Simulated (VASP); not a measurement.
The system is Al3SiSe4.

```
Al Si Se
1.0
     5.60452    0.02003   -0.01493
     0.02003    5.48033   -0.01215
    -2.82716   -2.76230    5.57184
Al Si Se
3 1 4
Cartesian
  0.0488 2.7277 2.8745
  -2.8460 -2.7495 5.5086
  2.7911 -0.0206 2.8282
  2.8189 2.6874 0.0371
  0.0348 2.7656 -0.0376
  2.7854 2.7620 2.7995
  2.7736 0.0550 -0.0164
  -0.0144 -0.0135 2.6403
```

```yaml
Program: VASP 6.6.1
Task: relaxation of cell and atoms
Functional: PBE
Potentials_or_basis: VASP PAW PBE potentials, release 64 (Al, Si, Se)
Cutoff: 600 eV
k_mesh: 4 × 4 × 4
Occupations: gaussian, width 0.2 eV
Spin: no spin polarisation
```

At the start: pressure -1.9 GPa; volume 21.34 Å³/atom.

How do energy, volume and symmetry change on relaxing?

Over 15 steps the energy falls by 14.9 meV/atom and the volume is 20.49 Å³/atom (-4.0 %); space group Cm (No. 8, to 0.1 Å) before, Imm2 (No. 44, to 0.1 Å).

The path:
```
step  energy change (eV)  largest force (eV/Å)  pressure (GPa)  volume (Å³)
   1              0.0000                0.3178           -1.91       170.72
   2             -0.0572                0.3163            0.09       164.49
   3             -0.0587                0.3156            0.49       163.38
   4             -0.0786                0.2779            0.38       163.50
   5             -0.1021                0.1120            0.19       163.83
   6             -0.1024                0.1346            0.20       163.79
   7             -0.1110                0.0793           -0.21       164.80
   8             -0.1116                0.0604           -0.34       165.14
   9             -0.1141                0.0541            0.12       163.77
  10             -0.1141                0.0537            0.10       163.85
  11             -0.1160                0.0467            0.10       163.74
  12             -0.1173                0.0465            0.13       163.57
  13             -0.1184                0.0349           -0.17       164.32
  14             -0.1184                0.0351           -0.17       164.32
  15             -0.1193                0.0225           -0.03       163.88
```

Final structure:
```
Al Si Se
1.0
     5.48862   -0.00154   -0.00152
    -0.00186    5.47741    0.00079
    -2.74482   -2.73744    5.45152
Al Si Se
3 1 4
Direct
  0.24987 0.74935 0.49955
  0.00092 0.00099 0.00275
  0.75027 0.24888 0.49989
  0.50052 0.49638 0.00205
  0.99966 0.49887 0.00003
  0.74783 0.74935 0.49491
  0.49919 0.00358 0.99865
  0.25174 0.25260 0.50217
```

Caveat: an odd number of electrons without spin polarisation forces a metal; a magnetic or distorted state may lie lower.

Time and hardware: the PBE cell relaxation behind this (8 atoms in its input) took 29 min (wall time) on one MPI rank of Intel Xeon 6975P-C (Granite Rapids). Command: `mpirun -np 1 vasp_std > vasp.out`. The host was shared with other jobs, which can slow a run.
